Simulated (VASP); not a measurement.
# ErO (Pm-3m) in VASP: further runs

Runs on ErO. Level: PBE. Tasks: single point.

All numbers are computed with VASP 6.6.1; they aren't measurements. Logs are shortened: lines on timing, memory, paths and dates and some standing lists are left out, and cuts for length are marked.

## 1. The cell of the first run

It takes space group Pm-3m (No. 221, cubic). The conventional cell has a = 2.929 Å, b = 2.929 Å, c = 2.929 Å, α = 90.00°, β = 90.00°, γ = 90.00°. Er (site symmetry m-3m) has 8 O at 2.54 Å and 6 Er at 2.93 Å within 3.3 Å. O (site symmetry m-3m) has 8 Er at 2.54 Å and 6 O at 2.93 Å within 3.3 Å.

The cell was built from a structure type or drawn by symmetry, and may not be a known phase.

## 2. Single point, PBE

The input, INCAR:

```
SYSTEM = ErO
ALGO     = Normal         ! electronic algorithm
EDIFF    = 1E-6           ! SCF threshold, eV
ENCUT    = 600            ! plane-wave cutoff, eV
GGA      = PE             ! functional
GGA_COMPAT= .FALSE.      
ISIF     = 2              ! what is computed and relaxed
ISMEAR   = 0              ! smearing method
LASPH    = .TRUE.         ! aspherical terms in the spheres
LCHARG   = .FALSE.        ! write CHGCAR
LMAXMIX  = 6              ! l up to which the mixer works
LREAL    = .FALSE.        ! projectors in reciprocal space
LWAVE    = .FALSE.        ! write WAVECAR
NBANDS   = 14             ! bands
NELM     = 200            ! most SCF steps
PREC     = Accurate       ! precision mode
SIGMA    = 0.1            ! smearing width, eV
```

The input, KPOINTS:

```
k-points
0
G
  6 6 6
  0 0 0
```

The input, POSCAR:

```
ErO
1.0
    2.9293745835      0.0000000000      0.0000000000
    0.0000000000      2.9293745835      0.0000000000
    0.0000000000      0.0000000000      2.9293745835
Er O
1 1
Direct
    0.5000000000      0.5000000000      0.5000000000
    0.0000000000      0.0000000000      0.0000000000
```

Potentials or basis: VASP PAW PBE potentials, release 64 (Er_3, O), 4f in core.

Launch:

```sh
cat potpaw_PBE.64/Er_3/POTCAR potpaw_PBE.64/O/POTCAR > POTCAR
mpirun -np 1 vasp_std > vasp.out
```

OUTCAR:

```text
SYSTEM = ErO
   EDIFF = 1E-6
   ENCUT = 600
   GGA = PE
   ISIF = 2
   ISMEAR = 0
   LASPH = .TRUE.
   LREAL = .FALSE.
   NELM = 200
   PREC = Accurate

 ion  position               nearest neighbor table
   1  0.500  0.500  0.500-   2 2.54   2 2.54   2 2.54   2 2.54   2 2.54   2 2.54   2 2.54   2 2.54

   2  0.000  0.000  0.000-   1 2.54   1 2.54   1 2.54   1 2.54   1 2.54   1 2.54   1 2.54   1 2.54

  LATTYP: Found a simple cubic cell.
 ALAT       =     2.9293745835

  Lattice vectors:

 A1 = (   2.9293745835,   0.0000000000,   0.0000000000)
 A2 = (   0.0000000000,   2.9293745835,   0.0000000000)
 A3 = (   0.0000000000,   0.0000000000,   2.9293745835)

Analysis of symmetry for initial positions (statically):
=====================================================================
 Subroutine PRICEL returns:
 Original cell was already a primitive cell.

 Routine SETGRP: Setting up the symmetry group for a
 simple cubic supercell.

 Subroutine GETGRP returns: Found 48 space group operations
 (whereof 48 operations were pure point group operations)
 out of a pool of 48 trial point group operations.

The static configuration has the point symmetry O_h .

Analysis of symmetry for dynamics (positions and initial velocities):
=====================================================================
 Subroutine PRICEL returns:
 Original cell was already a primitive cell.

 Routine SETGRP: Setting up the symmetry group for a
 simple cubic supercell.

 Subroutine GETGRP returns: Found 48 space group operations
 (whereof 48 operations were pure point group operations)
 out of a pool of 48 trial point group operations.

The dynamic configuration has the point symmetry O_h .

 Subroutine INISYM returns: Found 48 space group operations
 (whereof 48 operations are pure point group operations),
 and found     1 'primitive' translations

----------------------------------------------------------------------------------------

                                     Primitive cell

  volume of cell :      25.1377

  direct lattice vectors                    reciprocal lattice vectors
     2.929374584  0.000000000  0.000000000     0.341369795  0.000000000  0.000000000
     0.000000000  2.929374584  0.000000000     0.000000000  0.341369795  0.000000000
     0.000000000  0.000000000  2.929374584     0.000000000  0.000000000  0.341369795

  length of vectors
     2.929374584  2.929374584  2.929374584     0.341369795  0.341369795  0.341369795

  position of ions in fractional coordinates (direct lattice)
     0.500000000  0.500000000  0.500000000
     0.000000000  0.000000000  0.000000000

  ion indices of the primitive-cell ions
   primitive index   ion index
                 1           1
                 2           2

----------------------------------------------------------------------------------------

 KPOINTS: k-points

Automatic generation of k-mesh.
 Grid dimensions read from file:
 generate k-points for:    6    6    6

 Generating k-lattice:

  Cartesian coordinates                     Fractional coordinates (reciprocal lattice)
     0.056894966  0.000000000  0.000000000     0.166666667  0.000000000  0.000000000
     0.000000000  0.056894966  0.000000000     0.000000000  0.166666667  0.000000000
     0.000000000  0.000000000  0.056894966     0.000000000  0.000000000  0.166666667

  Length of vectors
     0.056894966  0.056894966  0.056894966

  Shift w.r.t. Gamma in fractional coordinates (k-lattice)
     0.000000000  0.000000000  0.000000000

 Subroutine IBZKPT returns following result:
 ===========================================

 Found     20 irreducible k-points:

 Following reciprocal coordinates:
            Coordinates               Weight
  0.000000  0.000000  0.000000      1.000000
  0.166667  0.000000  0.000000      6.000000
  0.333333  0.000000  0.000000      6.000000
  0.500000  0.000000  0.000000      3.000000
  0.166667  0.166667  0.000000     12.000000
  0.333333  0.166667  0.000000     24.000000
[... 12 lines left out ...]
  0.500000  0.500000  0.333333      6.000000
  0.500000  0.500000  0.500000      1.000000
   k-points           NKPTS =     20   k-points in BZ     NKDIM =     20   number of bands    NBANDS=     14
   number of dos      NEDOS =    301   number of ions     NIONS =      2
   total plane-waves  NPLWV =  13824
   dimension x,y,z NGX =    24 NGY =   24 NGZ =   24
   dimension x,y,z NGXF=    48 NGYF=   48 NGZF=   48
   ions per type =               1   1
   NGX,Y,Z   is equivalent  to a cutoff of  13.62, 13.62, 13.62 a.u.
   NGXF,Y,Z  is equivalent  to a cutoff of  27.24, 27.24, 27.24 a.u.
 SYSTEM =  ErO
   PREC   = accura    normal or accurate (medium, high low for compatibility)
   ISTART =      0    job   : 0-new  1-cont  2-samecut
   ICHARG =      2    charge: 1-file 2-atom 10-const
   ISPIN  =      1    spin polarized calculation?
   LNONCOLLINEAR =      F non collinear calculations
   LSORBIT =      F    spin-orbit coupling
   LASPH  =      T    aspherical Exc in radial PAW
   ENCUT  =  600.0 eV  44.10 Ry    6.64 a.u.   5.85  5.85  5.85*2*pi/ulx,y,z
   NELM   =    200;   NELMIN=  2; NELMDL= -5     # of ELM steps
   EDIFF  = 0.1E-05   stopping-criterion for ELM
   LREAL  =      F    real-space projection
   EDIFFG = 0.1E-04   stopping-criterion for IOM
   NSW    =      0    number of steps for IOM
   IBRION =     -1    ionic relax: 0-MD 1-quasi-New 2-CG
   NFREE  =      0    steps in history (QN), initial steepest desc. (CG)
   ISIF   =      2    stress and relaxation
   ISYM   =      2    0-nonsym 1-usesym 2-fastsym
   POTIM  = 0.5000    time-step for ionic-motion
   TEBEG  =    0.0;   TEEND  =   0.0 temperature during run
   PSTRESS=    0.0 pullay stress
   NELECT =      15.0000    total number of electrons
   NUPDOWN=      -1.0000    fix difference up-down
   EMIN   =  10.00;   EMAX   =-10.00  energy-range for DOS
   EFERMI =   0.00;   METHOD = LEGACY
   ISMEAR =     0;   SIGMA  =   0.10  broadening in eV -4-tet -1-fermi 0-gaus
   EFERMI_NEDOS =   21; number of points for ismear=-14 and -15
   IALGO  =     38    algorithm
   IMIX   =      4    mixing-type and parameters
     AMIX     =   0.40;   BMIX     =  1.00
     AMIX_MAG =   1.60;   BMIX_MAG =  1.00
  volume/ion in A,a.u.               =      12.57        84.82
  Fermi-wavevector in a.u.,A,eV,Ry     =   1.378257  2.604529 25.845539  1.899594
  Thomas-Fermi vector in A             =   2.503336
   LORBIT       =      0    0 simple, 1 ext, 2 COOP (PROOUT), +10 PAW based schemes
   GGA     = PE    functional components
   LHFCALC =     F    Hartree Fock is set to
   AEXX    =    0.0000 exact exchange contribution
   IVDW    =     0    specifies the selected vdW correction
   LEPSILON=     F    determine dielectric tensor
   LRPA    =     F    only Hartree local field effects (RPA)
 non-spin polarized calculation
 Gauss-broadening in eV      SIGMA  =   0.10
  energy-cutoff  :      600.00
  volume of cell :       25.14
 maximum number of plane-waves:       848
 NGX is ok and might be reduce to    24
   NGX = 11   NGY = 11   NGZ = 11

 number of electron      14.9999995 magnetization

 Free energy of the ion-electron system (eV)
  ---------------------------------------------------
  ext. energy  EPLUGINS =         0.00000000
  ---------------------------------------------------
  free energy    TOTEN  =       -13.68470804 eV

  energy without entropy =      -13.67882690  energy(sigma->0) =      -13.68176747

 E-fermi :   7.2434     XC(G=0): -12.2106

 val. band max:        7.2354948209   @ k =   0.1667   0.1667   0.0000
 cond. band min:       7.3123961688   @ k =   0.1667   0.1667   0.1667
 fundamental gap:      0.0769013479
 Fermi energy:         7.2434400242

 k-point     1 :       0.0000    0.0000    0.0000
  band No.  band energies     occupation
      1     -17.6544      2.00000
      2     -17.6544      2.00000
      3     -17.6544      2.00000
      4     -13.5636      2.00000
      5       2.7116      2.00000
      6       2.7116      2.00000
      7       2.7116      2.00000
      8       4.9342      2.00000
      9       4.9342      2.00000
     10       7.1768      1.65411
     11      13.9114      0.00000
     12      13.9114      0.00000
     13      13.9114      0.00000
     14      24.5097      0.00000

 k-point     2 :       0.1667    0.0000    0.0000
  band No.  band energies     occupation
      1     -18.2494      2.00000
      2     -17.6092      2.00000
      3     -17.6092      2.00000
      4     -13.1384      2.00000
      5       1.3038      2.00000
      6       2.5307      2.00000
      7       2.5307      2.00000
      8       5.1981      2.00000
      9       6.4802      2.00000
     10       8.5628      0.00000
     11      13.4995      0.00000
     12      13.4995      0.00000
     13      14.0650      0.00000
     14      21.1339      0.00000

 k-point     3 :       0.3333    0.0000    0.0000
  band No.  band energies     occupation
      1     -19.2109      2.00000
      2     -17.5174      2.00000
      3     -17.5174      2.00000
      4     -12.4485      2.00000
      5      -0.4885      2.00000
      6       2.1524      2.00000
      7       2.1524      2.00000
      8       5.8102      2.00000
      9       9.3309      0.00000
     10      11.4472      0.00000
     11      12.9494      0.00000
     12      12.9494      0.00000
     13      14.3945      0.00000
     14      17.8714      0.00000

 k-point     4 :       0.5000    0.0000    0.0000
  band No.  band energies     occupation
      1     -19.6249      2.00000
      2     -17.4707      2.00000
      3     -17.4707      2.00000
      4     -12.1348      2.00000
      5      -1.2209      2.00000
      6       1.9566      2.00000
      7       1.9566      2.00000
      8       6.1764      2.00000
      9      10.4755      0.00000
     10      12.7709      0.00000
     11      12.7709      0.00000
     12      14.3634      0.00000
     13      14.5722      0.00000
     14      16.5988      0.00000

 k-point     5 :       0.1667    0.1667    0.0000
  band No.  band energies     occupation
      1     -18.2914      2.00000
      2     -18.0301      2.00000
      3     -17.5660      2.00000
      4     -12.8718      2.00000
      5       0.9937      2.00000
      6       1.9881      2.00000
      7       2.4537      2.00000
      8       6.0225      2.00000
      9       7.2355      1.08946
     10       9.1616      0.00000
     11      12.8145      0.00000
[... 208 lines left out ...]
 k-point    18 :       0.5000    0.3333    0.3333
  band No.  band energies     occupation
      1     -18.9272      2.00000
      2     -18.5216      2.00000
      3     -18.4584      2.00000
      4     -12.4955      2.00000
      5      -0.2674      2.00000
      6      -0.1147      2.00000
      7       0.6861      2.00000
      8      10.1768      0.00000
      9      10.9573      0.00000
     10      11.6953      0.00000
     11      11.8549      0.00000
     12      13.4097      0.00000
     13      17.6674      0.00000
     14      18.9107      0.00000

 k-point    19 :       0.5000    0.5000    0.3333
  band No.  band energies     occupation
      1     -18.8303      2.00000
      2     -18.8303      2.00000
      3     -18.4238      2.00000
      4     -12.4468      2.00000
      5      -0.3973      2.00000
      6      -0.3973      2.00000
      7      -0.1556      2.00000
      8      11.0709      0.00000
      9      11.5489      0.00000
     10      11.5489      0.00000
     11      11.9944      0.00000
     12      17.1280      0.00000
     13      17.7327      0.00000
     14      17.7327      0.00000

 k-point    20 :       0.5000    0.5000    0.5000
  band No.  band energies     occupation
      1     -18.7570      2.00000
      2     -18.7570      2.00000
      3     -18.7570      2.00000
      4     -12.2969      2.00000
      5      -0.8550      2.00000
      6      -0.8550      2.00000
      7      -0.8550      2.00000
      8      11.9240      0.00000
      9      11.9240      0.00000
     10      11.9240      0.00000
     11      17.2173      0.00000
     12      17.2175      0.00000
     13      17.3482      0.00000
     14      17.3482      0.00000

------------------------ aborting loop because EDIFF is reached ----------------------------------------

  FORCE on cell =-STRESS in cart. coord.  units (eV):
  Direction    XX          YY          ZZ          XY          YZ          ZX
  --------------------------------------------------------------------------------------
  -------------------------------------------------------------------------------------
  Total        0.0887986      0.0887986      0.0887986     -0.0000000     -0.0000000      0.0000000
  in kB        5.6596798      5.6596798      5.6596798     -0.0000000     -0.0000000      0.0000000
  external PRESSURE =       5.6596798 kB  Pullay stress =       0.0000000 kB

 VOLUME and BASIS-vectors are now :
 -----------------------------------------------------------------------------
  energy-cutoff  :      600.00
  volume of cell :       25.14
      direct lattice vectors                 reciprocal lattice vectors
     2.929374584  0.000000000  0.000000000     0.341369795  0.000000000  0.000000000
     0.000000000  2.929374584  0.000000000     0.000000000  0.341369795  0.000000000
     0.000000000  0.000000000  2.929374584     0.000000000  0.000000000  0.341369795

 POSITION                                       TOTAL-FORCE (eV/Angst)
 -----------------------------------------------------------------------------------
      1.46469      1.46469      1.46469         0.000000      0.000000      0.000000
      0.00000      0.00000      0.00000         0.000000      0.000000      0.000000
 -----------------------------------------------------------------------------------
    total drift:                                0.000000      0.000000     -0.000000

  FREE ENERGIE OF THE ION-ELECTRON SYSTEM (eV)
  ---------------------------------------------------
  free  energy   TOTEN  =       -13.6847080424 eV

  energy  without entropy=      -13.6788269018  energy(sigma->0) =      -13.68176747
```

Run time: 5.1 s. Hardware: 1 thread of Intel Xeon Platinum 8488C (Sapphire Rapids), shared host; peak memory 0.14 GiB.

What came out:

| Item | Value |
| --- | --- |
| Free energy | -13.6847 eV |
| Pressure | 0.6 GPa |
| Band gap on the k mesh | zero (an odd number of electrons rules out a gap without spin polarisation) |

Levels at points of the mesh, in eV from the Fermi level:
| k point | band 3 | band 4 | band 5 | band 6 | band 7 | band 8 | band 9 | band 10 | band 11 | band 12 |
| --- | --- | --- | --- | --- | --- | --- | --- | --- | --- | --- |
| (0.00, 0.00, 0.00) | -24.90 | -20.81 | -4.53 | -4.53 | -4.53 | -2.31 | -2.31 | -0.07 | 6.67 | 6.67 |
| (0.50, 0.00, 0.00) | -24.71 | -19.38 | -8.46 | -5.29 | -5.29 | -1.07 | 3.23 | 5.53 | 5.53 | 7.12 |
| (0.50, 0.50, 0.00) | -24.56 | -20.09 | -6.06 | -6.06 | -4.38 | -1.03 | 0.38 | 3.25 | 3.25 | 9.63 |
| (0.50, 0.50, 0.50) | -26.00 | -19.54 | -8.10 | -8.10 | -8.10 | 4.68 | 4.68 | 4.68 | 9.97 | 9.97 |

Caveat: spin-orbit coupling is left out, which moves the levels of the heavy elements; the 4f electrons are frozen in the core, so they carry no moment and show no levels; an odd number of electrons without spin polarisation forces a metal; a magnetic or distorted state may lie lower; the run has no spin polarisation.

## 3. Single point, PBE

This run uses another cell than the first one, of 15.79 Å³/atom.

The input, INCAR:

```
SYSTEM = ErO
  PREC = Accurate
  ENCUT = 600
  EDIFF = 1E-6
  ISMEAR = 0
  SIGMA = 0.1
  LREAL = .FALSE.
  LASPH = .TRUE.
  NELM = 200
  ALGO = Normal
  ISIF = 2
  LWAVE = .FALSE.
  LCHARG = .FALSE.
  GGA = PE
  NBANDS = 14
  GGA_COMPAT = .FALSE.
  LMAXMIX = 6
```

The input, KPOINTS:

```
Automatic mesh
0
G
  6 6 6
  0 0 0
```

The input, POSCAR:

```
ErO
1.0
    3.1609030600      0.0000000000      0.0000000000
    0.0000000000      3.1609030600      0.0000000000
    0.0000000000      0.0000000000      3.1609030600
Er O
1 1
Direct
    0.5000000000      0.5000000000      0.5000000000
    0.0000000000      0.0000000000      0.0000000000
```

Potentials or basis: VASP PAW PBE potentials, release 64 (Er_3, O), 4f in core.

Launch:

```sh
cat potpaw_PBE.64/Er_3/POTCAR potpaw_PBE.64/O/POTCAR > POTCAR
mpirun -np 1 vasp_std > vasp.out
```

Run time: 9.1 s. Hardware: 1 thread of Intel Xeon Platinum 8488C (Sapphire Rapids), shared host; peak memory 0.16 GiB.

It converged, with:

```
Free energy            : -13.2272 eV
Pressure               : -18.5 GPa
Band gap on the k mesh : zero (an odd number of electrons rules out a gap without spin polarisation)
```

Levels at points of the mesh, in eV from the Fermi level:
```csv
k point,band 4,band 5,band 6,band 7,band 8,band 9,band 10,band 11
"(0.00, 0.00, 0.00)",-19.46,-3.90,-3.90,-3.90,-1.64,-1.63,-1.63,5.33
"(0.50, 0.00, 0.00)",-18.78,-7.14,-4.33,-4.33,-0.72,2.16,4.36,4.36
"(0.50, 0.50, 0.00)",-18.95,-5.27,-5.27,-3.67,-1.01,0.18,2.83,2.83
"(0.50, 0.50, 0.50)",-18.65,-6.46,-6.46,-6.46,3.57,3.57,3.57,7.52
```

Caveat: the cell stands under tension; spin-orbit coupling is left out, which moves the levels of the heavy elements; the 4f electrons are frozen in the core, so they carry no moment and show no levels; an odd number of electrons without spin polarisation forces a metal; a magnetic or distorted state may lie lower; the run has no spin polarisation. With open d or f shells a metallic result of PBE can be an artefact of self-interaction; +U or a hybrid may open a gap.
